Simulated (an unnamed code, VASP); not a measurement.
Two plane-wave programs on CaAlBrCl3

File INCAR:

```
PREC = Accurate
ENCUT = 600
EDIFF = 1E-6
ISMEAR = 0
SIGMA = 0.2
LREAL = F
LASPH = T
NELM = 80
ALGO = Normal
ISIF = 3
LWAVE = F
LCHARG = F
GGA = PE
IBRION = 2
NSW = 36
EDIFFG = -0.08
```

File KPOINTS:

```
Automatic mesh
0
Gamma
  3 3 3
```

The input POSCAR:

```
CaAlBrCl3
1.0
    3.6072665100     -4.3506019400      0.0000000000
    3.6072665100      4.3506019400      0.0000000000
    0.0000000000      0.0000000000      6.2517159600
Ca Al Br Cl
1 1 1 3
Direct
    0.5000000000      0.5000000000      0.5000000000
    0.5000000000      0.5000000000      0.0000000000
    0.0000000000      0.0000000000      0.0000000000
    0.0000000000      0.0000000000      0.5000000000
    0.2602333300      0.7397666700      0.5000000000
    0.7397666700      0.2602333300      0.5000000000
```

Input for the unnamed code:

```yaml
crystal:
  lattice:
    - [3.60726651, -4.35060194, 0.0]
    - [3.60726651, 4.35060194, 0.0]
    - [0.0, 0.0, 6.25171596]
  atoms:
    - { symbol: Ca, position: [0.5, 0.5, 0.5] }
    - { symbol: Al, position: [0.5, 0.5, 0.0] }
    - { symbol: Br, position: [0.0, 0.0, 0.0] }
    - { symbol: Cl, position: [0.0, 0.0, 0.5] }
    - { symbol: Cl, position: [0.26023333, 0.73976667, 0.5] }
    - { symbol: Cl, position: [0.73976667, 0.26023333, 0.5] }
basis:
  ecutwfc: 420
kpoints:
  mp_grid: { grid: [3, 3, 3] }
hamiltonian:
  xc: pbe
scf:
  occupations: { method: gaussian, width: 0.2 }
  lower_state_search: "off"
output:
  forces: true
  stress: true
  eigenvalues: true
relax:
  adjacent_minimum: "off"
  f_tol: 0.08
  max_steps: 16
  cell: { stress_tol: 0.8 }
```

Alike in both runs: task relaxation of cell and atoms; functional PBE; k mesh 3 × 3 × 3; occupations gaussian, width 0.2 eV; no spin polarisation.

```csv
,VASP,unnamed code
version,VASP 6.6.1,unnamed code
potentials or method,"VASP PAW PBE potentials, release 64 (Ca_sv, Al, Br, Cl), cutoff 600 eV","scalar-relativistic, plane waves, PAW"
valence electrons in the cell,41,41
```

```csv
,VASP,unnamed code,unnamed code less VASP
"gap on the k mesh at the Fermi level, each at its own relaxed structure (eV)",none,none,-
relaxed volume (Å³/atom),51.24,47.23,-4.011
relaxed cell length with the largest relative difference (Å),9.300,8.571,-0.7289
```

A gap of «none» marks a metal or a gap that the smearing closes. One of these differences is far larger than is usual between the two programs; its cause wasn't traced.

The k mesh is coarse, so the values compare programs but aren't converged. Noted on VASP's run: the volume moved by over 15 %.

Time and hardware:

|  | unnamed code | VASP |
| --- | --- | --- |
| wall time | 60 s | not given |
| run on | 1 thread | 1 core |
| processor | Arm Neoverse V1 | Intel Xeon Platinum 8488C (Sapphire Rapids) |
| launch command | `dft run input.yaml --threads 1 --pin off --max-ram 2560MiB --backend cpu --events-out ev --progress --plain --runs-dir out` | `mpirun -np 1 vasp_std > vasp.out` |

Each time is that of a single run on a host shared with other jobs, which can slow it. The unnamed code's time covers its whole relaxation, of 15 steps. The unnamed code was a development build.
